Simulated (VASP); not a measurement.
# SnS2 in VASP: notebook, part 4 of 4

VASP 6.6.1. Earlier steps stand in the parts before.

## Step 7: Single point, PBE+D3(BJ)

This run uses another cell than the first one, of 123.75 Å³/atom, 1.042 times its volume.

The input, INCAR:

```
SYSTEM = SnS2
PREC     = Accurate       ! precision mode
ENCUT    = 400            ! plane-wave cutoff, eV
EDIFF    = 1E-6           ! SCF threshold, eV
ISMEAR   = 0              ! smearing method
SIGMA    = 0.02           ! smearing width, eV
LREAL    = .False.        ! projectors in reciprocal space
LASPH    = .True.         ! aspherical terms in the spheres
NELM     = 120            ! most SCF steps
ALGO     = Normal         ! electronic algorithm
ISIF     = 2              ! what is computed and relaxed
LWAVE    = .False.        ! write WAVECAR
LCHARG   = .False.        ! write CHGCAR
LDIPOL   = .True.       
IDIPOL   = 3            
DIPOL    = 0.5 0.5 0.500
GGA      = PE             ! functional
IVDW     = 12             ! dispersion correction
NBANDS   = 20             ! bands
GGA_COMPAT= .False.      
NELMDL   = -8
```

The input, KPOINTS:

```
Automatic mesh
0
Gamma
  9 9 1
  0 0 0
```

The input, POSCAR:

```
SnS2
1.0
    3.6650000000      0.0000000000      0.0000000000
   -1.8325000000      3.1739831049      0.0000000000
    0.0000000000      0.0000000000     31.9155374534
S Sn
2 1
Direct
    0.0000000000      0.0000000000      0.4523103193
    0.6666666667      0.3333333333      0.5477183946
    0.3333333333      0.6666666667      0.5000147132
```

Potentials or basis: VASP PAW PBE potentials, release 64 (S, Sn_d).

Run with:

```sh
$ cat potpaw_PBE.64/S/POTCAR potpaw_PBE.64/Sn_d/POTCAR > POTCAR
$ mpirun -np 1 vasp_std > vasp.out
```

OUTCAR:

```text
SYSTEM = SnS2
   PREC = Accurate
   ENCUT = 400
   EDIFF = 1E-6
   ISMEAR = 0
   LREAL = .False.
   LASPH = .True.
   NELM = 120
   ISIF = 2
   GGA = PE
   IVDW = 12
   NELMDL = -8
 IVDW          = 12

 ion  position               nearest neighbor table
   1  0.000  0.000  0.452-   3 2.61   3 2.61   3 2.61
   2  0.667  0.333  0.548-   3 2.61   3 2.61   3 2.61
   3  0.333  0.667  0.500-   2 2.61   2 2.61   2 2.61   1 2.61   1 2.61   1 2.61

  LATTYP: Found a hexagonal cell.
 ALAT       =     3.6650000000
 C/A-ratio  =     8.7081957581

  Lattice vectors:

 A1 = (   3.6650000000,   0.0000000000,   0.0000000000)
 A2 = (  -1.8325000000,   3.1739831049,   0.0000000000)
 A3 = (   0.0000000000,   0.0000000000,  31.9155374534)

Analysis of symmetry for initial positions (statically):
=====================================================================
 Subroutine PRICEL returns:
 Original cell was already a primitive cell.

 Routine SETGRP: Setting up the symmetry group for a
 hexagonal supercell.

 Subroutine GETGRP returns: Found 12 space group operations
 (whereof  6 operations were pure point group operations)
 out of a pool of 24 trial point group operations.

The static configuration has the point symmetry C_3v.
 The point group associated with its full space group is D_3d.

Analysis of symmetry for dynamics (positions and initial velocities):
=====================================================================
 Subroutine PRICEL returns:
 Original cell was already a primitive cell.

 Routine SETGRP: Setting up the symmetry group for a
 hexagonal supercell.

 Subroutine GETGRP returns: Found 12 space group operations
 (whereof  6 operations were pure point group operations)
 out of a pool of 24 trial point group operations.

The dynamic configuration has the point symmetry C_3v.
 The point group associated with its full space group is D_3d.
[... 110 lines left out ...]
  Fermi-wavevector in a.u.,A,eV,Ry     =   0.674796  1.275179  6.195404  0.455349
  Thomas-Fermi vector in A             =   1.751621
   LORBIT       =      0    0 simple, 1 ext, 2 COOP (PROOUT), +10 PAW based schemes
   GGA     = PE    functional components
   LHFCALC =     F    Hartree Fock is set to
   AEXX    =    0.0000 exact exchange contribution
   IVDW    =    12    specifies the selected vdW correction
   LEPSILON=     F    determine dielectric tensor
   LRPA    =     F    only Hartree local field effects (RPA)
 non-spin polarized calculation
 Gauss-broadening in eV      SIGMA  =   0.02
  energy-cutoff  :      400.00
  volume of cell :      371.26
 maximum number of plane-waves:      6816
 NGX is ok and might be reduce to    24
   NGX = 11   NGY = 11   NGZ =105

 dipolmoment           0.000000      0.000000     -0.000000 electrons x Angstroem

 number of electron      26.0000012 magnetization

 dipolmoment           0.000000      0.000000      0.000154 electrons x Angstroem

 Free energy of the ion-electron system (eV)
  ---------------------------------------------------
  ext. energy  EPLUGINS =         0.00000000
  ---------------------------------------------------
  free energy    TOTEN  =       -13.19637721 eV

  energy without entropy =      -13.19637721  energy(sigma->0) =      -13.19637721

 E-fermi :  -4.4411     XC(G=0):  -2.1127

 val. band max:       -4.6151422185   @ k =   0.1111   0.0000   0.0000
 cond. band min:      -3.1161942370   @ k =   0.4444   0.0000   0.0000
 fundamental gap:      1.4989479815
 Fermi energy:        -4.4410620270

 k-point     1 :       0.0000    0.0000    0.0000
  band No.  band energies     occupation
      1     -25.4396      2.00000
      2     -25.4396      2.00000
      3     -25.3957      2.00000
      4     -25.3735      2.00000
      5     -25.3735      2.00000
      6     -17.9340      2.00000
[... 265 lines left out ...]
     19       4.6672      0.00000
     20       4.6681      0.00000

------------------------ aborting loop because EDIFF is reached ----------------------------------------

 vacuum level on the upper side and lower side of the slab       (xc-potential included)        -0.007        -0.009

 Edisp (eV)   -0.68984

 E8    (eV) :    -0.3026

  FORCE on cell =-STRESS in cart. coord.  units (eV):
  Direction    XX          YY          ZZ          XY          YZ          ZX
  --------------------------------------------------------------------------------------
  -------------------------------------------------------------------------------------
  Total      -0.54518    -0.54518    -1.28024     0.00000     0.00000     0.00000
  in kB      -2.35273    -2.35273    -5.52486     0.00000     0.00000     0.00000
  external pressure =       -3.41 kB  Pullay stress =        0.00 kB

 VOLUME and BASIS-vectors are now :
 -----------------------------------------------------------------------------
  energy-cutoff  :      400.00
  volume of cell :      371.26
      direct lattice vectors                 reciprocal lattice vectors
     3.665000000  0.000000000  0.000000000     0.272851296  0.157530769  0.000000000
    -1.832500000  3.173983105  0.000000000     0.000000000  0.315061538  0.000000000
     0.000000000  0.000000000 31.915537453     0.000000000  0.000000000  0.031332701

 POSITION                                       TOTAL-FORCE (eV/Angst)
 -----------------------------------------------------------------------------------
      0.00000      0.00000     14.43573         0.000000      0.000000      0.411216
      1.83250      1.05799     17.48073        -0.000000      0.000000     -0.411216
     -0.00000      2.11599     15.95824         0.000000      0.000000     -0.000000
 -----------------------------------------------------------------------------------
    total drift:                               -0.000000      0.000000      0.021658

  FREE ENERGIE OF THE ION-ELECTRON SYSTEM (eV)
  ---------------------------------------------------
  free  energy   TOTEN  =       -13.8862219703 eV

  energy  without entropy=      -13.8862219703  energy(sigma->0) =      -13.88622197

 vacuum level on the upper side and lower side of the slab         2.054         2.052
```

OSZICAR:

```text
N       E                     dE             d eps       ncg     rms          rms(c)
DAV:   1     0.170994827855E+03    0.17099E+03   -0.94874E+03   576   0.806E+02
DAV:   2     0.792485009250E+01   -0.16307E+03   -0.15803E+03   644   0.206E+02
DAV:   3    -0.130985819629E+02   -0.21023E+02   -0.20943E+02   616   0.843E+01
[... 16 lines left out ...]
DAV:  20    -0.131963668349E+02   -0.13437E-04   -0.52870E-07   512   0.446E-03    0.273E-03
DAV:  21    -0.131963705839E+02   -0.37490E-05   -0.77606E-08   528   0.140E-03    0.139E-03
DAV:  22    -0.131963748333E+02   -0.42494E-05   -0.55719E-08   504   0.996E-04    0.881E-04
DAV:  23    -0.131963765462E+02   -0.17129E-05   -0.24524E-08   492   0.605E-04    0.637E-04
DAV:  24    -0.131963772128E+02   -0.66655E-06   -0.11363E-08   500   0.489E-04
   1 F= -.13886222E+02 E0= -.13886222E+02  d E =-.104729E-35
```

stdout:

```text
POSCAR found type information on POSCAR S Sn
 POSCAR found :  2 types and       3 ions
 scaLAPACK will be used
 LDA part: xc-table for (Slater+PW92), standard interpolation
 POSCAR, INCAR and KPOINTS ok, starting setup
 FFT: planning ... GRIDC
 FFT: planning ... GRID_SOFT
 FFT: planning ... GRID
 WAVECAR not read
 entering main loop
```

Run time: 37 s. Hardware: 1 thread of Intel Xeon 6975P-C (Granite Rapids), shared host; peak memory 0.36 GiB.

What came out:

```yaml
Free_energy: -13.8862 eV
Largest_force: 0.411 eV/Å
Band_gap_on_the_k_mesh: 1.50 eV, indirect (least direct gap 1.78 eV)
Dispersion_energy_per_atom: -0.230 eV
```

Forces on the atoms (eV/Å):
```
S    0.000  0.000  0.411
S    0.000  0.000 -0.411
Sn   0.000  0.000  0.000
```

Levels at points of the mesh, in eV from the valence-band top:
| k point | band 10 | band 11 | band 12 | band 13 | band 14 | band 15 | band 16 | band 17 |
| --- | --- | --- | --- | --- | --- | --- | --- | --- |
| (0.00, 0.00, 0.00) | -0.42 | -0.42 | -0.07 | -0.07 | 2.33 | 3.89 | 5.46 | 5.46 |

Caveat: spin-orbit coupling is left out, which moves the levels of the heavy elements.
